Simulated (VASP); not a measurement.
# HPbNO4 (P1) in VASP: notebook

HPbNO4 is run at these levels: PBE; tasks: single point.

Program: VASP 6.6.1. These are calculated values, not measurements. Logs are shortened: lines on timing, memory, paths and dates and some standing lists are left out, and cuts for length are marked.

**1. The cell of the first run**

The typed cell holds 14 atoms: a = 6.435 Å, b = 4.111 Å, c = 8.338 Å, α = 90.00°, β = 112.11°, γ = 90.00°.

**2. Single point, PBE**

INCAR reads:

```
SYSTEM = HPbNO4
ALGO = Normal
EDIFF = 1E-6
ENCUT = 520
GGA = PE
GGA_COMPAT = .False.
ISIF = 2
ISMEAR = -1
LASPH = .True.
LCHARG = .False.
LREAL = .False.
LWAVE = .False.
NBANDS = 57
NELM = 120
PREC = Accurate
SIGMA = 0.05
```

KPOINTS reads:

```
k-points
0
Gamma
  2 3 2
  0 0 0
```

POSCAR reads:

```
HPbNO4
1.0
    6.4345300000      0.0000000000      0.0087200000
    0.0000000000      4.1108900000      0.0000000000
   -3.1488400000      0.0000000000      7.7202600000
H Pb N O
2 2 2 8
Direct
    0.2916247160      0.0693285396      0.5268962486
    0.7097110108      0.5725959585      0.4721230010
    0.9846877562      0.6043396929      0.2916276813
    0.0144983148      0.1071378704      0.7072677053
    0.5924701893      0.3684812778      0.7953593091
    0.4073252784      0.8610731496      0.2046146274
    0.1271086659      0.0856503093      0.4616616037
    0.4123353389      0.4644901712      0.8024850764
    0.7813400808      0.4671015279      0.8919669434
    0.5891529031      0.1663780836      0.6747792933
    0.8743698240      0.5810423047      0.5477026027
    0.5890314887      0.9752058557      0.1999592819
    0.2236655309      0.9603054326      0.1098345958
    0.4136330817      0.6508804663      0.3260014714
```

Potentials or basis: VASP PAW PBE potentials, release 64 (H, Pb_d, N, O).

On the command line:

```sh
> cat potpaw_PBE.64/H/POTCAR potpaw_PBE.64/Pb_d/POTCAR potpaw_PBE.64/N/POTCAR potpaw_PBE.64/O/POTCAR > POTCAR
> mpirun -np 1 vasp_std > vasp.out
```

OUTCAR:

```text
SYSTEM = HPbNO4
   EDIFF = 1E-6
   ENCUT = 520
   GGA = PE
   ISIF = 2
   ISMEAR = -1
   LASPH = .True.
   LREAL = .False.
   NELM = 120
   PREC = Accurate

 ion  position               nearest neighbor table
   1  0.292  0.069  0.527-   7 0.99
   2  0.710  0.573  0.472-  11 1.01
   3  0.985  0.604  0.292-   7 2.41  11 2.49   7 2.53  14 2.67  12 2.82  13 2.93   4 3.97   4 3.98

   4  0.014  0.107  0.707-  11 2.34   7 2.42  11 2.52  10 2.66   8 2.79   9 2.92   3 3.97   3 3.98

   5  0.592  0.368  0.795-   9 1.25   8 1.25  10 1.30
   6  0.407  0.861  0.205-  13 1.22  12 1.27  14 1.32
   7  0.127  0.086  0.462-   1 0.99   3 2.41   4 2.42   3 2.53
   8  0.412  0.464  0.802-   5 1.25   4 2.79
   9  0.781  0.467  0.892-   5 1.25   4 2.92
  10  0.589  0.166  0.675-   5 1.30   4 2.66
  11  0.874  0.581  0.548-   2 1.01   4 2.34   3 2.49   4 2.52
  12  0.589  0.975  0.200-   6 1.27   3 2.82
  13  0.224  0.960  0.110-   6 1.22   3 2.93
  14  0.414  0.651  0.326-   6 1.32   3 2.67

  LATTYP: Found a simple monoclinic cell.
 ALAT       =     6.4345359086
 B/A-ratio  =     0.6388790207
 C/A-ratio  =     1.2957767426
 COS(beta)  =    -0.3764067355

  Lattice vectors:

 A1 = (   6.4345300000,   0.0000000000,   0.0087200000)
 A2 = (   0.0000000000,   4.1108900000,   0.0000000000)
 A3 = (  -3.1488400000,   0.0000000000,   7.7202600000)

Analysis of symmetry for initial positions (statically):
=====================================================================
 Subroutine PRICEL returns:
 Original cell was already a primitive cell.

 Routine SETGRP: Setting up the symmetry group for a
 simple monoclinic supercell.

 Subroutine GETGRP returns: Found  1 space group operations
 (whereof  1 operations were pure point group operations)
 out of a pool of  4 trial point group operations.

The static configuration has the point symmetry C_1 .

Analysis of symmetry for dynamics (positions and initial velocities):
=====================================================================
 Subroutine PRICEL returns:
 Original cell was already a primitive cell.

 Routine SETGRP: Setting up the symmetry group for a
 simple monoclinic supercell.

 Subroutine GETGRP returns: Found  1 space group operations
 (whereof  1 operations were pure point group operations)
 out of a pool of  4 trial point group operations.

The dynamic configuration has the point symmetry C_1 .

 Subroutine INISYM returns: Found  1 space group operations
 (whereof  1 operations are pure point group operations),
 and found     1 'primitive' translations

----------------------------------------------------------------------------------------

                                     Primitive cell

  volume of cell :     204.3265

  direct lattice vectors                    reciprocal lattice vectors
     6.434530000  0.000000000  0.008720000     0.155325652  0.000000000  0.063352222
     0.000000000  4.110890000  0.000000000     0.000000000  0.243256326  0.000000000
    -3.148840000  0.000000000  7.720260000    -0.000175440  0.000000000  0.129457760

  length of vectors
     6.434535909  4.110890000  8.337721980     0.167748509  0.243256326  0.129457879

  position of ions in fractional coordinates (direct lattice)
     0.291624716  0.069328540  0.526896249
     0.709711011  0.572595959  0.472123001
     0.984687756  0.604339693  0.291627681
     0.014498315  0.107137870  0.707267705
     0.592470189  0.368481278  0.795359309
     0.407325278  0.861073150  0.204614627
     0.127108666  0.085650309  0.461661604
     0.412335339  0.464490171  0.802485076
     0.781340081  0.467101528  0.891966943
     0.589152903  0.166378084  0.674779293
     0.874369824  0.581042305  0.547702603
     0.589031489  0.975205856  0.199959282
     0.223665531  0.960305433  0.109834596
     0.413633082  0.650880466  0.326001471

  ion indices of the primitive-cell ions
   primitive index   ion index
                 1           1
                 2           2
                 3           3
                 4           4
                 5           5
                 6           6
                 7           7
                 8           8
                 9           9
                10          10
                11          11
                12          12
                13          13
                14          14

----------------------------------------------------------------------------------------

 KPOINTS: k-points

Automatic generation of k-mesh.
 Grid dimensions read from file:
 generate k-points for:    2    3    2

 Generating k-lattice:

  Cartesian coordinates                     Fractional coordinates (reciprocal lattice)
     0.077662826  0.000000000  0.031676111     0.500000000  0.000000000 -0.000000000
     0.000000000  0.081085442  0.000000000     0.000000000  0.333333333  0.000000000
    -0.000087720  0.000000000  0.064728880    -0.000000000  0.000000000  0.500000000

  Length of vectors
     0.083874254  0.081085442  0.064728940

  Shift w.r.t. Gamma in fractional coordinates (k-lattice)
     0.000000000  0.000000000  0.000000000

 Subroutine IBZKPT returns following result:
 ===========================================

 Found      8 irreducible k-points:

 Following reciprocal coordinates:
            Coordinates               Weight
  0.000000  0.000000  0.000000      1.000000
  0.500000  0.000000  0.000000      1.000000
  0.000000  0.333333  0.000000      2.000000
  0.500000  0.333333  0.000000      2.000000
  0.000000  0.000000  0.500000      1.000000
  0.500000  0.000000  0.500000      1.000000
  0.000000  0.333333  0.500000      2.000000
  0.500000  0.333333  0.500000      2.000000
   k-points           NKPTS =      8   k-points in BZ     NKDIM =      8   number of bands    NBANDS=     57
   number of dos      NEDOS =    301   number of ions     NIONS =     14
   total plane-waves  NPLWV =  98304
   dimension x,y,z NGX =    48 NGY =   32 NGZ =   64
   dimension x,y,z NGXF=    96 NGYF=   64 NGZF=  128
   ions per type =               2   2   2   8
   NGX,Y,Z   is equivalent  to a cutoff of  12.40, 12.94, 12.76 a.u.
   NGXF,Y,Z  is equivalent  to a cutoff of  24.80, 25.88, 25.52 a.u.
 SYSTEM =  HPbNO4
   PREC   = accura    normal or accurate (medium, high low for compatibility)
   ISTART =      0    job   : 0-new  1-cont  2-samecut
   ICHARG =      2    charge: 1-file 2-atom 10-const
   ISPIN  =      1    spin polarized calculation?
   LNONCOLLINEAR =      F non collinear calculations
   LSORBIT =      F    spin-orbit coupling
   LASPH  =      T    aspherical Exc in radial PAW
   ENCUT  =  520.0 eV  38.22 Ry    6.18 a.u.  11.96  7.64 15.50*2*pi/ulx,y,z
   NELM   =    120;   NELMIN=  2; NELMDL= -5     # of ELM steps
   EDIFF  = 0.1E-05   stopping-criterion for ELM
   LREAL  =      F    real-space projection
   EDIFFG = 0.1E-04   stopping-criterion for IOM
   NSW    =      0    number of steps for IOM
   IBRION =     -1    ionic relax: 0-MD 1-quasi-New 2-CG
   NFREE  =      0    steps in history (QN), initial steepest desc. (CG)
   ISIF   =      2    stress and relaxation
   ISYM   =      2    0-nonsym 1-usesym 2-fastsym
   POTIM  = 0.5000    time-step for ionic-motion
   TEBEG  =    0.0;   TEEND  =   0.0 temperature during run
   PSTRESS=    0.0 pullay stress
   NELECT =      88.0000    total number of electrons
   NUPDOWN=      -1.0000    fix difference up-down
   EMIN   =  10.00;   EMAX   =-10.00  energy-range for DOS
   EFERMI =   0.00;   METHOD = LEGACY
   ISMEAR =    -1;   SIGMA  =   0.05  broadening in eV -4-tet -1-fermi 0-gaus
   EFERMI_NEDOS =   21; number of points for ismear=-14 and -15
   IALGO  =     38    algorithm
   IMIX   =      4    mixing-type and parameters
     AMIX     =   0.40;   BMIX     =  1.00
     AMIX_MAG =   1.60;   BMIX_MAG =  1.00
  volume/ion in A,a.u.               =      14.59        98.49
  Fermi-wavevector in a.u.,A,eV,Ry     =   1.236310  2.336288 20.796007  1.528463
  Thomas-Fermi vector in A             =   2.370924
   LORBIT       =      0    0 simple, 1 ext, 2 COOP (PROOUT), +10 PAW based schemes
   GGA     = PE    functional components
   LHFCALC =     F    Hartree Fock is set to
   AEXX    =    0.0000 exact exchange contribution
   IVDW    =     0    specifies the selected vdW correction
   LEPSILON=     F    determine dielectric tensor
   LRPA    =     F    only Hartree local field effects (RPA)
 non-spin polarized calculation
  energy-cutoff  :      520.00
  volume of cell :      204.33
 maximum number of plane-waves:      5526
 NGX is ok and might be reduce to    48

 number of electron      88.0000002 magnetization

 Free energy of the ion-electron system (eV)
  ---------------------------------------------------
  ext. energy  EPLUGINS =         0.00000000
  ---------------------------------------------------
  free energy    TOTEN  =       -81.05563151 eV

  energy without entropy =      -81.05563151  energy(sigma->0) =      -81.05563151

 E-fermi :   1.7478     XC(G=0):  -8.5952

 val. band max:        0.5625158103   @ k =   0.5000   0.0000   0.0000
 cond. band min:       3.7851695971   @ k =   0.5000   0.3333   0.5000
 fundamental gap:      3.2226537867
 Fermi energy:         1.7478145771

 k-point     1 :       0.0000    0.0000    0.0000
  band No.  band energies     occupation
      1     -25.0720      2.00000
      2     -24.9992      2.00000
      3     -19.8664      2.00000
      4     -19.8515      2.00000
      5     -19.0338      2.00000
      6     -18.9725      2.00000
[... 461 lines left out ...]
     55       9.7281      0.00000
     56      10.0223      0.00000
 [bands above 56 left out]

------------------------ aborting loop because EDIFF is reached ----------------------------------------

  FORCE on cell =-STRESS in cart. coord.  units (eV):
  Direction    XX          YY          ZZ          XY          YZ          ZX
  --------------------------------------------------------------------------------------
  -------------------------------------------------------------------------------------
  Total        0.5630989      0.3328969      0.9038957     -1.0238630      0.2256052      1.0370199
  in kB        4.4154064      2.6103321      7.0876831     -8.0283787      1.7690293      8.1315452
  external PRESSURE =       4.7044739 kB  Pullay stress =       0.0000000 kB

 VOLUME and BASIS-vectors are now :
 -----------------------------------------------------------------------------
  energy-cutoff  :      520.00
  volume of cell :      204.33
      direct lattice vectors                 reciprocal lattice vectors
     6.434530000  0.000000000  0.008720000     0.155325652  0.000000000  0.063352222
     0.000000000  4.110890000  0.000000000     0.000000000  0.243256326  0.000000000
    -3.148840000  0.000000000  7.720260000    -0.000175440  0.000000000  0.129457760

 POSITION                                       TOTAL-FORCE (eV/Angst)
 -----------------------------------------------------------------------------------
      0.21736      0.28500      4.07032         0.111937      0.217184     -0.255507
      3.08002      2.35388      3.65110         0.223206      0.134273      0.696624
      5.41771      2.48437      2.26003         0.096224     -0.031657      0.293207
     -2.13378      0.44043      5.46042        -0.200617     -0.184370      0.092850
      1.30781      1.51479      6.14555         0.726523     -0.503756     -1.217241
      1.97665      3.53978      1.58323         1.080765     -0.332430      2.232921
     -0.63581      0.35210      3.56526         0.190609     -0.170633     -0.094581
      0.12629      1.90947      6.19899        -0.496011      0.240526      0.380647
      2.21890      1.92020      6.89303         0.168834      0.575242      1.061890
      1.66615      0.68396      5.21461        -0.492441     -0.353489     -0.156628
      3.90153      2.38860      4.23603        -0.453223      0.099276     -0.845273
      3.16050      4.00896      1.54887        -0.322996     -0.588568     -0.038756
      1.09333      3.94771      0.84990        -1.346065      0.706006     -1.665722
      1.63501      2.67570      2.52042         0.713255      0.192396     -0.484432
 -----------------------------------------------------------------------------------
    total drift:                                0.000024      0.000657      0.000066

  FREE ENERGIE OF THE ION-ELECTRON SYSTEM (eV)
  ---------------------------------------------------
  free  energy   TOTEN  =       -81.0556315147 eV

  energy  without entropy=      -81.0556315147  energy(sigma->0) =      -81.05563151
```

Wall time 1.7 min (1 thread of Intel Xeon Platinum 8259CL at 2.50GHz (Skylake/Cascade Lake), shared host); peak memory 0.34 GiB.

Results:

- Free energy: -81.0556 eV
- Pressure: 0.5 GPa
- Largest force: 2.503 eV/Å
- Band gap on the k mesh: 3.22 eV (least direct gap 3.31 eV)

Forces on the atoms (eV/Å):
```
H    0.112  0.217 -0.256
H    0.223  0.134  0.697
Pb   0.096 -0.032  0.293
Pb  -0.201 -0.184  0.093
N    0.727 -0.504 -1.217
N    1.081 -0.332  2.233
O    0.191 -0.171 -0.095
O   -0.496  0.241  0.381
O    0.169  0.575  1.062
O   -0.492 -0.353 -0.157
O   -0.453  0.099 -0.845
O   -0.323 -0.589 -0.039
O   -1.346  0.706 -1.666
O    0.713  0.192 -0.484
```

Stress tensor (GPa, compression positive):
```
 0.44 -0.80  0.81
-0.80  0.26  0.18
 0.81  0.18  0.71
```

Caveat: the k points lie up to 0.53 Å⁻¹ apart; the standard files for N, O and F lose accuracy on very short bonds; spin-orbit coupling is left out, which moves the levels of the heavy elements; forces of over 1 eV/Å act on the atoms, so gaps and moduli don't describe the material at rest. A k mesh can miss the band edges.

**3. Single point, PBE**

INCAR reads:

```
ALGO = Normal
EDIFF = 1E-6
ENCUT = 520
GGA = PE
GGA_COMPAT = F
ISIF = 2
ISMEAR = -1
LASPH = T
LCHARG = F
LREAL = F
LWAVE = F
NBANDS = 57
NELM = 120
PREC = Accurate
SIGMA = 0.05
```

KPOINTS reads:

```
k-points
0
Gamma
  2 3 2
```

POSCAR reads:

```
HPbNO4
1.0
    6.4345300000      0.0000000000      0.0087200000
    0.0000000000      4.1108900000      0.0000000000
   -3.1488400000      0.0000000000      7.7202600000
H Pb N O
2 2 2 8
Direct
    0.2900434416      0.0639654673      0.5290552159
    0.7149171529      0.5658728402      0.4736515250
    0.9845575967      0.6040317304      0.2912165727
    0.0142838827      0.1080128634      0.7072328451
    0.5928984923      0.3686323400      0.7950896635
    0.4096184458      0.8584707934      0.2059425624
    0.1268233015      0.0826193355      0.4637134113
    0.4115871476      0.4658273513      0.8014960584
    0.7819439410      0.4686148255      0.8918724821
    0.5907553551      0.1677301022      0.6755138575
    0.8749510706      0.5765289268      0.5489452980
    0.5896180265      0.9796496622      0.2023160529
    0.2236614344      0.9590818533      0.1101676203
    0.4131472364      0.6465697209      0.3249826244
```

Potentials or basis: VASP PAW PBE potentials, release 64 (H, Pb_d, N, O).

On the command line:

```sh
> cat potpaw_PBE.64/H/POTCAR potpaw_PBE.64/Pb_d/POTCAR potpaw_PBE.64/N/POTCAR potpaw_PBE.64/O/POTCAR > POTCAR
> mpirun -np 1 vasp_std > vasp.out
```

OUTCAR:

```text
EDIFF = 1E-6
   ENCUT = 520
   GGA = PE
   ISIF = 2
   ISMEAR = -1
   LASPH = T
   LREAL = F
   NELM = 120
   PREC = Accurate

 ion  position               nearest neighbor table
   1  0.290  0.064  0.529-   7 0.99
   2  0.715  0.566  0.474-  11 0.98
   3  0.985  0.604  0.291-   7 2.41  11 2.50   7 2.55  14 2.67  12 2.82  13 2.92   4 3.97   4 3.98

   4  0.014  0.108  0.707-  11 2.32   7 2.40  11 2.54  10 2.65   8 2.79   9 2.92   3 3.97   3 3.98
[... 696 lines left out ...]
 -----------------------------------------------------------------------------
  energy-cutoff  :      520.00
  volume of cell :      204.33
      direct lattice vectors                 reciprocal lattice vectors
     6.434530000  0.000000000  0.008720000     0.155325652  0.000000000  0.063352222
     0.000000000  4.110890000  0.000000000     0.000000000  0.243256326  0.000000000
    -3.148840000  0.000000000  7.720260000    -0.000175440  0.000000000  0.129457760

 POSITION                                       TOTAL-FORCE (eV/Angst)
 -----------------------------------------------------------------------------------
      0.20038      0.26295      4.08697         0.332747      0.214991     -0.163932
      3.10870      2.32624      3.66295        -0.532330      0.098297      0.218386
      5.41817      2.48311      2.25685         0.143811     -0.022775      0.296404
     -2.13505      0.44403      5.46015        -0.175775     -0.270515      0.263892
      1.31141      1.51541      6.14347         0.582006     -0.219170     -1.028116
      1.98722      3.52908      1.59350         0.179492      0.107210      1.641360
     -0.64411      0.33964      3.58109         0.044759     -0.173158     -0.306823
      0.12459      1.91497      6.19135        -0.207439      0.131813      0.388371
      2.22308      1.92642      6.89231         0.019217      0.561822      1.044034
      1.67415      0.68952      5.22029        -0.541555     -0.520192     -0.324853
      3.90136      2.37005      4.24563         0.259002      0.224317     -0.436415
      3.15685      4.02723      1.56707        -0.225536     -0.743409      0.043070
      1.09226      3.94268      0.85247        -0.774376      0.439557     -1.226831
      1.63509      2.65798      2.51255         0.895976      0.171211     -0.408546
 -----------------------------------------------------------------------------------
    total drift:                                0.000579      0.000560      0.000055

  FREE ENERGIE OF THE ION-ELECTRON SYSTEM (eV)
  ---------------------------------------------------
  free  energy   TOTEN  =       -81.0388868996 eV

  energy  without entropy=      -81.0388868996  energy(sigma->0) =      -81.03888690
```

It took 2 min on 1 thread of Intel Xeon Platinum 8259CL at 2.50GHz (Skylake/Cascade Lake), shared host; peak memory 0.34 GiB.

Results:

| Quantity | Value |
| --- | --- |
| Free energy | -81.0389 eV |
| Pressure | 0.6 GPa |
| Largest force | 1.655 eV/Å |
| Band gap on the k mesh | 3.19 eV (least direct gap 3.27 eV) |

Forces on the atoms (eV/Å):
```
H    0.333  0.215 -0.164
H   -0.532  0.098  0.218
Pb   0.144 -0.023  0.296
Pb  -0.176 -0.271  0.264
N    0.582 -0.219 -1.028
N    0.179  0.107  1.641
O    0.045 -0.173 -0.307
O   -0.207  0.132  0.388
O    0.019  0.562  1.044
O   -0.542 -0.520 -0.325
O    0.259  0.224 -0.436
O   -0.226 -0.743  0.043
O   -0.774  0.440 -1.227
O    0.896  0.171 -0.409
```

Caveat: the k points lie up to 0.53 Å⁻¹ apart; the standard files for N, O and F lose accuracy on very short bonds; spin-orbit coupling is left out, which moves the levels of the heavy elements; forces of over 1 eV/Å act on the atoms, so gaps and moduli don't describe the material at rest.
